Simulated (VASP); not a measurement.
Li2O, 3 atoms in the cell. Symmetry: Cm, No. 8, monoclinic system. Conventional cell: a = 4.493 Å, b = 4.493 Å, c = 3.177 Å, α = 90.00°, β = 135.00°, γ = 90.00°. Li (site symmetry 1) has 4 O at 1.80 to 2.10 Å and 6 Li at 2.25 Å within 2.4 Å. O (site symmetry m) has 8 Li at 1.80 to 2.10 Å within 2.4 Å.  This cell differs from its parent crystal: atoms displaced along several vibrational modes.

* Program: VASP 6.6.1
* Task: single point
* Functional: LDA
* Potentials or basis: VASP PAW LDA potentials, release 64 (Li_sv, O)
* Cutoff: 750 eV
* k mesh: 10 × 10 × 10
* Occupations: gaussian, width 0.05 eV
* Spin: no spin polarisation
* Dipole correction: no
* Further INCAR settings: ALGO = Normal; EDIFF = 1e-06; NBANDS = 13

Potentials or basis: VASP PAW LDA potentials, release 64 (Li_sv, O).

The run is started by

```sh
$ cat potpaw_LDA.64/Li_sv/POTCAR potpaw_LDA.64/O/POTCAR > POTCAR
$ mpirun -np 1 vasp_std > vasp.out
```

Hardware: 1 thread of AMD EPYC 9R45 96-Core Processor (Zen 5) (shared host).

Task: Estimate the wall time of this run.

Result: Wall time 58 s on 1 thread of AMD EPYC 9R45 96-Core Processor (Zen 5), with other jobs on the host, peak memory 0.2 GiB. Counts: scf iterations 12, k points 282.
